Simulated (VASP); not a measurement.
Here is a VASP 6.6.1 calculation.

The input INCAR:

```
SYSTEM = Lu
PREC = Accurate
ENCUT = 520
EDIFF = 1E-7
ISMEAR = -1
SIGMA = 0.1
LREAL = .FALSE.
LASPH = .TRUE.
NELM = 100
ALGO = Normal
ISIF = 2
LWAVE = .FALSE.
LCHARG = .FALSE.
GGA = PE
NBANDS = 32
```

KPOINTS

```
regular mesh
0
G
  8 8 8
  0 0 0
```

The input POSCAR:

```
Lu
1.0
    0.0000000000      3.6004628012      3.6004628012
    3.6004628012      0.0000000000      3.6004628012
    3.6004628012      3.6004628012      0.0000000000
Lu
2
Direct
    0.1250000000      0.1250000000      0.1250000000
    0.8750000000      0.8750000000      0.8750000000
```

Potentials or basis: VASP PAW PBE potentials, release 64 (Lu).

The run is started by

```bash
$ cat potpaw_PBE.64/Lu/POTCAR > POTCAR
$ mpirun -np 1 vasp_std > vasp.out
```

Task: Estimate the band gap on the k mesh.

Result: Zero (bands 25 and 26 overlap by 1.18 eV).

Task: What does it give for the pressure?

Result: 1.1 GPa.

Caveat: spin-orbit coupling is left out, which moves the levels of the heavy elements.

The PBE single point behind this (2 atoms in its input) took 2.6 min on one MPI rank of Intel Xeon Platinum 8259CL (Skylake/Cascade Lake). The host was shared, so the time is rough.
